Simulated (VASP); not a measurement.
# C in VASP: single point with LDA

Aim: the single point of C with LDA.

Program: VASP 6.6.1. These are calculated values, not measurements. Logs are shortened: lines on timing, memory, paths and dates and some standing lists are left out, and cuts for length are marked.

## 1. The cell of the first run

The cell holds a slab with vacuum, 2 atoms: a = 2.456 Å, b = 2.619 Å, c = 8.524 Å, α = 90.00°, β = 90.00°, γ = 117.96°.

## 2. Single point, LDA (strain +0.0875 x Voigt [0, 1, 0, 0, 0, 0])

File INCAR:

```
SYSTEM = C
  ALGO = Normal
  EDIFF = 1E-6
  ENCUT = 600
  GGA_COMPAT = .FALSE.
  ISIF = 2
  ISMEAR = 0
  LASPH = .TRUE.
  LCHARG = .FALSE.
  LREAL = .FALSE.
  LWAVE = .FALSE.
  NBANDS = 11
  NELM = 120
  PREC = Accurate
  SIGMA = 0.15
```

File KPOINTS:

```
k-points
0
G
  24 24 6
  0 0 0
```

File POSCAR:

```
C
1.0
    2.4561701622      0.0000000000      0.0000000000
   -1.2280850811      2.3132275102      0.0000000000
    0.0000000000      0.0000000000      8.5238033600
C
2
Direct
    0.3333333333      0.6666666667      0.0000000000
    0.6666666667      0.3333333333      0.0000000000
```

Potentials or basis: VASP PAW LDA potentials, release 64 (C).

Command:

```bash
cat potpaw_LDA.64/C/POTCAR > POTCAR
mpirun -np 1 vasp_std > vasp.out
```

OUTCAR:

```text
SYSTEM = C
   EDIFF = 1E-6
   ENCUT = 600
   ISIF = 2
   ISMEAR = 0
   LASPH = .TRUE.
   LREAL = .FALSE.
   NELM = 120
   PREC = Accurate

 ion  position               nearest neighbor table
   1  0.333  0.667  0.000-   2 1.45   2 1.45   2 1.54
   2  0.667  0.333  0.000-   1 1.45   1 1.45   1 1.54

  LATTYP: Found a base centered orthorhombic cell.
 ALAT       =     2.4561701622
 B/A-ratio  =     1.8836052533
 C/A-ratio  =     3.4703635323

  Lattice vectors:

 A1 = (   1.2280850811,  -2.3132275102,   0.0000000000)
 A2 = (   1.2280850811,   2.3132275102,   0.0000000000)
 A3 = (   0.0000000000,   0.0000000000,   8.5238033600)

Analysis of symmetry for initial positions (statically):
=====================================================================
 Subroutine PRICEL returns:
 Original cell was already a primitive cell.

 Routine SETGRP: Setting up the symmetry group for a
 base centered orthorhombic supercell.

 Subroutine GETGRP returns: Found  8 space group operations
 (whereof  8 operations were pure point group operations)
 out of a pool of  8 trial point group operations.

The static configuration has the point symmetry D_2h.

Analysis of symmetry for dynamics (positions and initial velocities):
=====================================================================
 Subroutine PRICEL returns:
 Original cell was already a primitive cell.

 Routine SETGRP: Setting up the symmetry group for a
 base centered orthorhombic supercell.

 Subroutine GETGRP returns: Found  8 space group operations
 (whereof  8 operations were pure point group operations)
 out of a pool of  8 trial point group operations.

The dynamic configuration has the point symmetry D_2h.

 Subroutine INISYM returns: Found  8 space group operations
 (whereof  8 operations are pure point group operations),
 and found     1 'primitive' translations

----------------------------------------------------------------------------------------

                                     Primitive cell

  volume of cell :      48.4295

  direct lattice vectors                    reciprocal lattice vectors
     2.456170162  0.000000000  0.000000000     0.407137916  0.216148216  0.000000000
    -1.228085081  2.313227510  0.000000000     0.000000000  0.432296432  0.000000000
     0.000000000  0.000000000  8.523803360     0.000000000  0.000000000  0.117318521

  length of vectors
     2.456170162  2.619010210  8.523803360     0.460956976  0.432296432  0.117318521

  position of ions in fractional coordinates (direct lattice)
     0.333333333  0.666666667  0.000000000
     0.666666667  0.333333333  0.000000000

  ion indices of the primitive-cell ions
   primitive index   ion index
                 1           1
                 2           2

----------------------------------------------------------------------------------------

 KPOINTS: k-points

Automatic generation of k-mesh.
 Grid dimensions read from file:
 generate k-points for:   24   24    6

 Generating k-lattice:

  Cartesian coordinates                     Fractional coordinates (reciprocal lattice)
     0.016964080  0.009006176  0.000000000     0.041666667  0.000000000  0.000000000
     0.000000000  0.018012351  0.000000000     0.000000000  0.041666667  0.000000000
     0.000000000  0.000000000  0.019553087     0.000000000  0.000000000  0.166666667

  Length of vectors
     0.019206541  0.018012351  0.019553087

  Shift w.r.t. Gamma in fractional coordinates (k-lattice)
     0.000000000  0.000000000  0.000000000

 Subroutine IBZKPT returns following result:
 ===========================================

 Found    628 irreducible k-points:

 Following reciprocal coordinates:
            Coordinates               Weight
  0.000000  0.000000  0.000000      1.000000
  0.041667  0.000000  0.000000      4.000000
  0.083333  0.000000  0.000000      4.000000
  0.125000 -0.000000  0.000000      4.000000
  0.166667 -0.000000  0.000000      4.000000
  0.208333 -0.000000  0.000000      4.000000
[... 16 lines left out ...]
  0.375000  0.041667  0.000000      4.000000
  0.416667  0.041667  0.000000      4.000000
 [... further k-points ...]
   k-points           NKPTS =    628   k-points in BZ     NKDIM =    628   number of bands    NBANDS=     11
   number of dos      NEDOS =    301   number of ions     NIONS =      2
   total plane-waves  NPLWV =  33600
   dimension x,y,z NGX =    20 NGY =   24 NGZ =   70
   dimension x,y,z NGXF=    40 NGYF=   48 NGZF=  140
   ions per type =               2
   NGX,Y,Z   is equivalent  to a cutoff of  13.54, 15.23, 13.65 a.u.
   NGXF,Y,Z  is equivalent  to a cutoff of  27.07, 30.47, 27.31 a.u.
 SYSTEM =  C
   PREC   = accura    normal or accurate (medium, high low for compatibility)
   ISTART =      0    job   : 0-new  1-cont  2-samecut
   ICHARG =      2    charge: 1-file 2-atom 10-const
   ISPIN  =      1    spin polarized calculation?
   LNONCOLLINEAR =      F non collinear calculations
   LSORBIT =      F    spin-orbit coupling
   LASPH  =      T    aspherical Exc in radial PAW
   ENCUT  =  600.0 eV  44.10 Ry    6.64 a.u.   4.91  5.23 17.02*2*pi/ulx,y,z
   NELM   =    120;   NELMIN=  2; NELMDL= -5     # of ELM steps
   EDIFF  = 0.1E-05   stopping-criterion for ELM
   LREAL  =      F    real-space projection
   EDIFFG = 0.1E-04   stopping-criterion for IOM
   NSW    =      0    number of steps for IOM
   IBRION =     -1    ionic relax: 0-MD 1-quasi-New 2-CG
   NFREE  =      0    steps in history (QN), initial steepest desc. (CG)
   ISIF   =      2    stress and relaxation
   ISYM   =      2    0-nonsym 1-usesym 2-fastsym
   POTIM  = 0.5000    time-step for ionic-motion
   TEBEG  =    0.0;   TEEND  =   0.0 temperature during run
   PSTRESS=    0.0 pullay stress
   NELECT =       8.0000    total number of electrons
   NUPDOWN=      -1.0000    fix difference up-down
   EMIN   =  10.00;   EMAX   =-10.00  energy-range for DOS
   EFERMI =   0.00;   METHOD = LEGACY
   ISMEAR =     0;   SIGMA  =   0.15  broadening in eV -4-tet -1-fermi 0-gaus
   EFERMI_NEDOS =   21; number of points for ismear=-14 and -15
   IALGO  =     38    algorithm
   IMIX   =      4    mixing-type and parameters
     AMIX     =   0.40;   BMIX     =  1.00
     AMIX_MAG =   1.60;   BMIX_MAG =  1.00
  volume/ion in A,a.u.               =      24.21       163.41
  Fermi-wavevector in a.u.,A,eV,Ry     =   0.898259  1.697463 10.978114  0.806869
  Thomas-Fermi vector in A             =   2.020946
   LORBIT       =      0    0 simple, 1 ext, 2 COOP (PROOUT), +10 PAW based schemes
   GGA     = CA    functional components
   LHFCALC =     F    Hartree Fock is set to
   AEXX    =    0.0000 exact exchange contribution
   IVDW    =     0    specifies the selected vdW correction
   LEPSILON=     F    determine dielectric tensor
   LRPA    =     F    only Hartree local field effects (RPA)
 non-spin polarized calculation
 Gauss-broadening in eV      SIGMA  =   0.15
  energy-cutoff  :      600.00
  volume of cell :       48.43
 maximum number of plane-waves:      1638
   NGX =  9   NGY = 11   NGZ = 35

 number of electron       8.0000000 magnetization

 Free energy of the ion-electron system (eV)
  ---------------------------------------------------
  ext. energy  EPLUGINS =         0.00000000
  ---------------------------------------------------
  free energy    TOTEN  =       -19.75805943 eV

  energy without entropy =      -19.75800900  energy(sigma->0) =      -19.75803422

 E-fermi :  -1.3481     XC(G=0):  -5.0240

 val. band max:       -1.6141992944   @ k =   0.3750   0.2917   0.0000
 cond. band min:      -1.0818709299   @ k =   0.3750   0.2917   0.5000
 fundamental gap:      0.5323283646
 Fermi energy:        -1.3480507751

 k-point     1 :       0.0000    0.0000    0.0000
  band No.  band energies     occupation
      1     -19.8175      2.00000
      2      -8.2975      2.00000
      3      -4.6712      2.00000
      4      -4.1981      2.00000
      5       2.1024      0.00000
      6       4.4393      0.00000
      7       4.6728      0.00000
      8       6.0761      0.00000
      9       7.0403      0.00000
     10       8.5708      0.00000
     11       9.7104      0.00000

 k-point     2 :       0.0417    0.0000    0.0000
  band No.  band energies     occupation
      1     -19.7777      2.00000
      2      -8.2505      2.00000
      3      -4.7598      2.00000
      4      -4.3463      2.00000
      5       2.1561      0.00000
      6       4.4914      0.00000
      7       4.7827      0.00000
      8       6.1297      0.00000
      9       7.0412      0.00000
     10       8.4569      0.00000
     11       9.8287      0.00000

 k-point     3 :       0.0833    0.0000    0.0000
  band No.  band energies     occupation
      1     -19.6583      2.00000
      2      -8.1096      2.00000
      3      -5.0242      2.00000
      4      -4.7529      2.00000
      5       2.3176      0.00000
      6       4.6475      0.00000
      7       5.0483      0.00000
      8       6.2914      0.00000
      9       7.0868      0.00000
     10       8.1244      0.00000
     11      10.1780      0.00000

 k-point     4 :       0.1250   -0.0000    0.0000
  band No.  band energies     occupation
      1     -19.4597      2.00000
      2      -7.8759      2.00000
      3      -5.5461      2.00000
      4      -5.2398      2.00000
      5       2.5867      0.00000
      6       4.9070      0.00000
      7       5.2815      0.00000
      8       6.5609      0.00000
      9       7.3252      0.00000
     10       7.5974      0.00000
     11      10.7353      0.00000

 k-point     5 :       0.1667   -0.0000    0.0000
  band No.  band energies     occupation
      1     -19.1824      2.00000
      2      -7.5509      2.00000
      3      -6.3460      2.00000
      4      -5.6751      2.00000
      5       2.9634      0.00000
      6       5.2687      0.00000
      7       5.3082      0.00000
      8       6.9070      0.00000
      9       6.9318      0.00000
     10       7.9029      0.00000
     11      11.4585      0.00000
[... 211 lines left out ...]
 k-point    21 :       0.2917    0.0417    0.0000
  band No.  band energies     occupation
      1     -17.6218      2.00000
      2      -9.7349      2.00000
      3      -7.2703      2.00000
      4      -5.7630      2.00000
      5       3.6678      0.00000
      6       4.8148      0.00000
      7       5.1399      0.00000
      8       7.2860      0.00000
      9       9.0245      0.00000
     10      12.1152      0.00000
     11      13.7318      0.00000

 k-point    22 :       0.3333    0.0417    0.0000
  band No.  band energies     occupation
      1     -17.0131      2.00000
      2     -10.7686      2.00000
      3      -7.5444      2.00000
      4      -5.0958      2.00000
      5       2.6657      0.00000
      6       4.6251      0.00000
      7       5.9671      0.00000
      8       8.0589      0.00000
      9       9.8446      0.00000
     10      12.9718      0.00000
     11      13.7828      0.00000

 k-point    23 :       0.3750    0.0417    0.0000
  band No.  band energies     occupation
      1     -16.3374      2.00000
      2     -11.7795      2.00000
      3      -7.7483      2.00000
      4      -4.3948      2.00000
      5       1.6927      0.00000
      6       4.4553      0.00000
      7       6.9130      0.00000
      8       8.8972      0.00000
      9      10.7553      0.00000
     10      12.7836      0.00000
     11      13.4019      0.00000

 k-point    24 :       0.4167    0.0417    0.0000
  band No.  band energies     occupation
      1     -15.6038      2.00000
      2     -12.7465      2.00000
      3      -7.8779      2.00000
      4      -3.7212      2.00000
      5       0.8268      0.00000
      6       4.3299      0.00000
      7       7.9564      0.00000
      8       9.7651      0.00000
      9      11.6896      0.00000
     10      11.7666      0.00000
     11      12.8641      0.00000

 [... further k-points ...]

------------------------ aborting loop because EDIFF is reached ----------------------------------------

  FORCE on cell =-STRESS in cart. coord.  units (eV):
  Direction    XX          YY          ZZ          XY          YZ          ZX
  --------------------------------------------------------------------------------------
  -------------------------------------------------------------------------------------
  Total       -1.8936277     -9.2147579     -0.0375707      0.0000000      0.0000000      0.0000000
  in kB      -62.6462311   -304.8486599     -1.2429369      0.0000000      0.0000000      0.0000000
  external PRESSURE =    -122.9126093 kB  Pullay stress =       0.0000000 kB

 VOLUME and BASIS-vectors are now :
 -----------------------------------------------------------------------------
  energy-cutoff  :      600.00
  volume of cell :       48.43
      direct lattice vectors                 reciprocal lattice vectors
     2.456170162  0.000000000  0.000000000     0.407137916  0.216148216  0.000000000
    -1.228085081  2.313227510  0.000000000     0.000000000  0.432296432  0.000000000
     0.000000000  0.000000000  8.523803360     0.000000000  0.000000000  0.117318521

 POSITION                                       TOTAL-FORCE (eV/Angst)
 -----------------------------------------------------------------------------------
     -0.00000      1.54215      0.00000         0.000000      0.026311      0.000000
      1.22809      0.77108      0.00000         0.000000     -0.026311     -0.000000
 -----------------------------------------------------------------------------------
    total drift:                                0.000000     -0.000000     -0.000000

  FREE ENERGIE OF THE ION-ELECTRON SYSTEM (eV)
  ---------------------------------------------------
  free  energy   TOTEN  =       -19.7580594310 eV

  energy  without entropy=      -19.7580090046  energy(sigma->0) =      -19.75803422
```

It took 4.6 min on 1 thread of Oxide Virtual Turin-like, shared host; peak memory 0.37 GiB.

What came out:

```
Free energy   : -19.7581 eV
Largest force : 0.026 eV/Å
```

Forces in eV/Å, atoms in the order of the input:
```
C    0.000  0.026  0.000
C    0.000 -0.026  0.000
```

Caveat: the cell differs from its parent crystal (strain +0.0875 x Voigt [0, 1, 0, 0, 0, 0]); there is no dipole correction, which matters where the two faces differ.
